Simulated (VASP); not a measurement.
# HfO2 (R-3m) in VASP: single point with PBE

Aim: the single point of HfO2 with PBE.

Everything below comes from runs of VASP 6.6.1. Logs are shortened: lines on timing, memory, paths and dates and some standing lists are left out, and cuts for length are marked.

### Step 1. The cell of the first run

Symmetry: R-3m, No. 166, trigonal system. Conventional cell: a = 3.648 Å, b = 3.648 Å, c = 8.560 Å, α = 90.00°, β = 90.00°, γ = 120.00°. Within 2.9 Å of Hf (site symmetry -3m) lie 8 O at 2.16 to 2.22 Å. Within 2.9 Å of O (site symmetry 3m) lie 4 Hf at 2.16 to 2.22 Å and 6 O at 2.52 to 2.57 Å.

### Step 2. Single point, PBE (epitaxial 111 strain +2.0%)

INCAR reads:

```
PREC     = Accurate       # precision mode
ENCUT    = 520            # plane-wave cutoff, eV
EDIFF    = 1E-6           # SCF threshold, eV
ISMEAR   = 0              # smearing method
SIGMA    = 0.01           # smearing width, eV
LREAL    = False          # projectors in reciprocal space
LASPH    = True           # aspherical terms in the spheres
NELM     = 80             # most SCF steps
ALGO     = Normal         # electronic algorithm
ISIF     = 2              # what is computed and relaxed
LWAVE    = False          # write WAVECAR
LCHARG   = False          # write CHGCAR
GGA      = PE             # functional
NBANDS   = 18             # bands
```

KPOINTS reads:

```
regular mesh
0
Gamma
  6 6 6
```

POSCAR reads:

```
HfO2
1.0
   -0.0725544609      2.5072115048      2.5072115048
    2.5072115048     -0.0725544609      2.5072115048
    2.5072115048      2.5072115048     -0.0725544609
Hf O
1 2
Direct
    0.0000000000      0.0000000000      0.0000000000
    0.2522285212      0.2522285212      0.2522285212
    0.7477714788      0.7477714788      0.7477714788
```

Potentials or basis: VASP PAW PBE potentials, release 64 (Hf_pv, O).

Run with:

```console
> cat potpaw_PBE.64/Hf_pv/POTCAR potpaw_PBE.64/O/POTCAR > POTCAR
> mpirun -np 1 vasp_std > vasp.out
```

OUTCAR:

```text
PREC = Accurate
   ENCUT = 520
   EDIFF = 1E-6
   ISMEAR = 0
   LREAL = False
   LASPH = True
   NELM = 80
   ISIF = 2
   GGA = PE

 ion  position               nearest neighbor table
   1  0.000  0.000  0.000-   2 2.16   3 2.16   3 2.22   3 2.22   3 2.22   2 2.22   2 2.22   2 2.22

   2  0.252  0.252  0.252-   1 2.16   1 2.22   1 2.22   1 2.22
   3  0.748  0.748  0.748-   1 2.16   1 2.22   1 2.22   1 2.22

  LATTYP: Found a trigonal (rhomboedric) cell.
 ALAT       =     3.5464747580
 COS(alpha) =     0.4708645341

  Lattice vectors:

 A1 = (  -0.0725544609,   2.5072115048,   2.5072115048)
 A2 = (   2.5072115048,  -0.0725544609,   2.5072115048)
 A3 = (   2.5072115048,   2.5072115048,  -0.0725544609)

Analysis of symmetry for initial positions (statically):
=====================================================================
 Subroutine PRICEL returns:
 Original cell was already a primitive cell.

 Routine SETGRP: Setting up the symmetry group for a
 trigonal (rhombohedral) supercell.

 Subroutine GETGRP returns: Found 12 space group operations
 (whereof 12 operations were pure point group operations)
 out of a pool of 12 trial point group operations.

The static configuration has the point symmetry D_3d.

Analysis of symmetry for dynamics (positions and initial velocities):
=====================================================================
 Subroutine PRICEL returns:
 Original cell was already a primitive cell.

 Routine SETGRP: Setting up the symmetry group for a
 trigonal (rhombohedral) supercell.

 Subroutine GETGRP returns: Found 12 space group operations
 (whereof 12 operations were pure point group operations)
 out of a pool of 12 trial point group operations.

The dynamic configuration has the point symmetry D_3d.

 Subroutine INISYM returns: Found 12 space group operations
 (whereof 12 operations are pure point group operations),
 and found     1 'primitive' translations

----------------------------------------------------------------------------------------

                                     Primitive cell

  volume of cell :      32.8891

  direct lattice vectors                    reciprocal lattice vectors
    -0.072554461  2.507211505  2.507211505    -0.190970504  0.196661557  0.196661557
     2.507211505 -0.072554461  2.507211505     0.196661557 -0.190970504  0.196661557
     2.507211505  2.507211505 -0.072554461     0.196661557  0.196661557 -0.190970504

  length of vectors
     3.546474758  3.546474758  3.546474758     0.337374080  0.337374080  0.337374080

  position of ions in fractional coordinates (direct lattice)
     0.000000000  0.000000000  0.000000000
     0.252228521  0.252228521  0.252228521
     0.747771479  0.747771479  0.747771479

  ion indices of the primitive-cell ions
   primitive index   ion index
                 1           1
                 2           2
                 3           3

----------------------------------------------------------------------------------------

 KPOINTS: regular mesh

Automatic generation of k-mesh.
 Grid dimensions read from file:
 generate k-points for:    6    6    6

 Generating k-lattice:

  Cartesian coordinates                     Fractional coordinates (reciprocal lattice)
    -0.031828417  0.032776926  0.032776926     0.166666667 -0.000000000 -0.000000000
     0.032776926 -0.031828417  0.032776926    -0.000000000  0.166666667 -0.000000000
     0.032776926  0.032776926 -0.031828417    -0.000000000 -0.000000000  0.166666667

  Length of vectors
     0.056229013  0.056229013  0.056229013

  Shift w.r.t. Gamma in fractional coordinates (k-lattice)
     0.000000000  0.000000000  0.000000000

 Subroutine IBZKPT returns following result:
 ===========================================

 Found     32 irreducible k-points:

 Following reciprocal coordinates:
            Coordinates               Weight
  0.000000  0.000000  0.000000      1.000000
  0.166667  0.000000 -0.000000      6.000000
  0.333333  0.000000  0.000000      6.000000
  0.500000  0.000000  0.000000      3.000000
  0.166667  0.166667  0.000000      6.000000
  0.333333  0.166667  0.000000     12.000000
[... 16 lines left out ...]
  0.500000  0.500000  0.166667      6.000000
 -0.333333  0.500000  0.166667     12.000000
 [... further k-points ...]
   k-points           NKPTS =     32   k-points in BZ     NKDIM =     32   number of bands    NBANDS=     18
   number of dos      NEDOS =    301   number of ions     NIONS =      3
   total plane-waves  NPLWV =  21952
   dimension x,y,z NGX =    28 NGY =   28 NGZ =   28
   dimension x,y,z NGXF=    56 NGYF=   56 NGZF=   56
   ions per type =               1   2
   NGX,Y,Z   is equivalent  to a cutoff of  13.13, 13.13, 13.13 a.u.
   NGXF,Y,Z  is equivalent  to a cutoff of  26.25, 26.25, 26.25 a.u.
 SYSTEM =  unknown system
   PREC   = accura    normal or accurate (medium, high low for compatibility)
   ISTART =      0    job   : 0-new  1-cont  2-samecut
   ICHARG =      2    charge: 1-file 2-atom 10-const
   ISPIN  =      1    spin polarized calculation?
   LNONCOLLINEAR =      F non collinear calculations
   LSORBIT =      F    spin-orbit coupling
   LASPH  =      T    aspherical Exc in radial PAW
   ENCUT  =  520.0 eV  38.22 Ry    6.18 a.u.   6.59  6.59  6.59*2*pi/ulx,y,z
   NELM   =     80;   NELMIN=  2; NELMDL= -5     # of ELM steps
   EDIFF  = 0.1E-05   stopping-criterion for ELM
   LREAL  =      F    real-space projection
   EDIFFG = 0.1E-04   stopping-criterion for IOM
   NSW    =      0    number of steps for IOM
   IBRION =     -1    ionic relax: 0-MD 1-quasi-New 2-CG
   NFREE  =      0    steps in history (QN), initial steepest desc. (CG)
   ISIF   =      2    stress and relaxation
   ISYM   =      2    0-nonsym 1-usesym 2-fastsym
   POTIM  = 0.5000    time-step for ionic-motion
   TEBEG  =    0.0;   TEEND  =   0.0 temperature during run
   PSTRESS=    0.0 pullay stress
   NELECT =      22.0000    total number of electrons
   NUPDOWN=      -1.0000    fix difference up-down
   EMIN   =  10.00;   EMAX   =-10.00  energy-range for DOS
   EFERMI =   0.00;   METHOD = LEGACY
   ISMEAR =     0;   SIGMA  =   0.01  broadening in eV -4-tet -1-fermi 0-gaus
   EFERMI_NEDOS =   21; number of points for ismear=-14 and -15
   IALGO  =     38    algorithm
   IMIX   =      4    mixing-type and parameters
     AMIX     =   0.40;   BMIX     =  1.00
     AMIX_MAG =   1.60;   BMIX_MAG =  1.00
  volume/ion in A,a.u.               =      10.96        73.98
  Fermi-wavevector in a.u.,A,eV,Ry     =   1.431743  2.705602 27.890427  2.049889
  Thomas-Fermi vector in A             =   2.551446
   LORBIT       =      0    0 simple, 1 ext, 2 COOP (PROOUT), +10 PAW based schemes
   GGA     = PE    functional components
   LHFCALC =     F    Hartree Fock is set to
   AEXX    =    0.0000 exact exchange contribution
   IVDW    =     0    specifies the selected vdW correction
   LEPSILON=     F    determine dielectric tensor
   LRPA    =     F    only Hartree local field effects (RPA)
 non-spin polarized calculation
 Gauss-broadening in eV      SIGMA  =   0.01
  energy-cutoff  :      520.00
  volume of cell :       32.89
 maximum number of plane-waves:       899
 NGX is ok and might be reduce to    28
   NGX = 13   NGY = 13   NGZ = 13

 number of electron      21.9999997 magnetization

 Free energy of the ion-electron system (eV)
  ---------------------------------------------------
  ext. energy  EPLUGINS =         0.00000000
  ---------------------------------------------------
  free energy    TOTEN  =       -30.23005587 eV

  energy without entropy =      -30.23005587  energy(sigma->0) =      -30.23005587

 E-fermi :   4.2677     XC(G=0): -11.7895

 val. band max:        4.1905602880   @ k =   0.5000   0.5000   0.0000
 cond. band min:       7.9790676376   @ k =   0.5000   0.5000   0.0000
 fundamental gap:      3.7885073496
 Fermi energy:         4.2676941979

 k-point     1 :       0.0000    0.0000    0.0000
  band No.  band energies     occupation
      1     -25.5371      2.00000
      2     -25.5371      2.00000
      3     -25.5250      2.00000
      4     -14.4780      2.00000
      5     -11.4903      2.00000
      6      -1.1357      2.00000
[... 10 lines left out ...]
     17      14.6709      0.00000
     18      17.6967      0.00000

 k-point     2 :       0.1667    0.0000   -0.0000
  band No.  band energies     occupation
      1     -25.6421      2.00000
      2     -25.5468      2.00000
      3     -25.5386      2.00000
      4     -14.1411      2.00000
      5     -11.7555      2.00000
      6      -0.8770      2.00000
[... 10 lines left out ...]
     17      14.2336      0.00000
     18      17.3206      0.00000

 k-point     3 :       0.3333    0.0000    0.0000
  band No.  band energies     occupation
      1     -25.8447      2.00000
      2     -25.5659      2.00000
      3     -25.5620      2.00000
      4     -13.4935      2.00000
      5     -12.1552      2.00000
      6      -0.3199      2.00000
[... 10 lines left out ...]
     17      13.7469      0.00000
     18      16.2051      0.00000

 k-point     4 :       0.5000    0.0000    0.0000
  band No.  band energies     occupation
      1     -25.9411      2.00000
      2     -25.5755      2.00000
      3     -25.5736      2.00000
      4     -13.2454      2.00000
      5     -12.2288      2.00000
      6      -0.0680      2.00000
[... 10 lines left out ...]
     17      13.6881      0.00000
     18      16.4696      0.00000

 k-point     5 :       0.1667    0.1667    0.0000
  band No.  band energies     occupation
      1     -25.6513      2.00000
      2     -25.5682      2.00000
      3     -25.5571      2.00000
      4     -14.0032      2.00000
      5     -11.8598      2.00000
      6      -0.8337      2.00000
[... 10 lines left out ...]
     17      13.9570      0.00000
     18      17.4428      0.00000

 k-point     6 :       0.3333    0.1667    0.0000
  band No.  band energies     occupation
      1     -25.8048      2.00000
      2     -25.5984      2.00000
      3     -25.5815      2.00000
      4     -13.4091      2.00000
      5     -12.2299      2.00000
      6      -0.4136      2.00000
[... 10 lines left out ...]
     17      13.8638      0.00000
     18      17.0479      0.00000

 k-point     7 :       0.5000    0.1667    0.0000
  band No.  band energies     occupation
      1     -25.9075      2.00000
      2     -25.6424      2.00000
      3     -25.5903      2.00000
      4     -13.0391      2.00000
      5     -12.3480      2.00000
      6      -0.4978      2.00000
[... 10 lines left out ...]
     17      14.5515      0.00000
     18      16.7445      0.00000

 k-point     8 :      -0.3333    0.1667   -0.0000
  band No.  band energies     occupation
      1     -25.8610      2.00000
      2     -25.6602      2.00000
      3     -25.5743      2.00000
      4     -13.1461      2.00000
      5     -12.3085      2.00000
      6      -0.6166      2.00000
[... 10 lines left out ...]
     17      14.5969      0.00000
     18      16.7379      0.00000
[... 229 lines left out ...]
     17      14.1117      0.00000
     18      17.2790      0.00000

 k-point    20 :       0.5000    0.3333    0.1667
  band No.  band energies     occupation
      1     -25.8768      2.00000
      2     -25.6858      2.00000
      3     -25.6084      2.00000
      4     -12.8610      2.00000
      5     -12.5002      2.00000
      6      -0.7589      2.00000
[... 10 lines left out ...]
     17      15.1899      0.00000
     18      17.4626      0.00000

 k-point    21 :      -0.3333    0.3333    0.1667
  band No.  band energies     occupation
      1     -25.8428      2.00000
      2     -25.7715      2.00000
      3     -25.6218      2.00000
      4     -12.6897      2.00000
      5     -12.5184      2.00000
      6      -0.7468      2.00000
[... 10 lines left out ...]
     17      16.0458      0.00000
     18      17.4014      0.00000

 k-point    22 :      -0.1667    0.3333    0.1667
  band No.  band energies     occupation
      1     -25.8403      2.00000
      2     -25.6959      2.00000
      3     -25.6071      2.00000
      4     -12.9299      2.00000
      5     -12.4440      2.00000
      6      -0.6945      2.00000
[... 10 lines left out ...]
     17      14.9335      0.00000
     18      17.4845      0.00000

 k-point    23 :       0.5000    0.5000    0.1667
  band No.  band energies     occupation
      1     -25.9319      2.00000
      2     -25.6744      2.00000
      3     -25.6446      2.00000
      4     -12.7351      2.00000
      5     -12.4615      2.00000
      6      -1.6378      2.00000
[... 10 lines left out ...]
     17      15.9365      0.00000
     18      17.5951      0.00000

 k-point    24 :      -0.3333    0.5000    0.1667
  band No.  band energies     occupation
      1     -25.8980      2.00000
      2     -25.7304      2.00000
      3     -25.6515      2.00000
      4     -12.6709      2.00000
      5     -12.4422      2.00000
      6      -1.6111      2.00000
[... 10 lines left out ...]
     17      17.2362      0.00000
     18      17.5939      0.00000

 [... further k-points ...]
[... 5 lines left out ...]
  --------------------------------------------------------------------------------------
  -------------------------------------------------------------------------------------
  Total       -0.3675627     -0.3675627     -0.3675627      0.3997752      0.3997752      0.3997752
  in kB      -17.9056552    -17.9056552    -17.9056552     19.4748720     19.4748720     19.4748720
  external PRESSURE =     -17.9056552 kB  Pullay stress =       0.0000000 kB

 VOLUME and BASIS-vectors are now :
 -----------------------------------------------------------------------------
  energy-cutoff  :      520.00
  volume of cell :       32.89
      direct lattice vectors                 reciprocal lattice vectors
    -0.072554461  2.507211505  2.507211505    -0.190970504  0.196661557  0.196661557
     2.507211505 -0.072554461  2.507211505     0.196661557 -0.190970504  0.196661557
     2.507211505  2.507211505 -0.072554461     0.196661557  0.196661557 -0.190970504

 POSITION                                       TOTAL-FORCE (eV/Angst)
 -----------------------------------------------------------------------------------
      0.00000      0.00000      0.00000         0.000000      0.000000     -0.000000
      1.24648      1.24648      1.24648         0.005076      0.005076      0.005076
      3.69539      3.69539      3.69539        -0.005076     -0.005076     -0.005076
 -----------------------------------------------------------------------------------
    total drift:                                0.000000      0.000000      0.000000

  FREE ENERGIE OF THE ION-ELECTRON SYSTEM (eV)
  ---------------------------------------------------
  free  energy   TOTEN  =       -30.2300558660 eV

  energy  without entropy=      -30.2300558660  energy(sigma->0) =      -30.23005587
```

Wall time 8.4 s (1 thread of Intel Xeon 6975P-C (Granite Rapids), shared host); peak memory 0.16 GiB.

What came out:

```
Free energy            : -30.2301 eV
Pressure               : -1.8 GPa
Largest force          : 0.009 eV/Å
Band gap on the k mesh : 3.79 eV
```

Forces in eV/Å, atoms in the order of the input:
```
Hf   0.000  0.000  0.000
O    0.005  0.005  0.005
O   -0.005 -0.005 -0.005
```

Caveat: the cell differs from its parent crystal (epitaxial 111 strain +2.0%); spin-orbit coupling is left out, which moves the levels of the heavy elements.
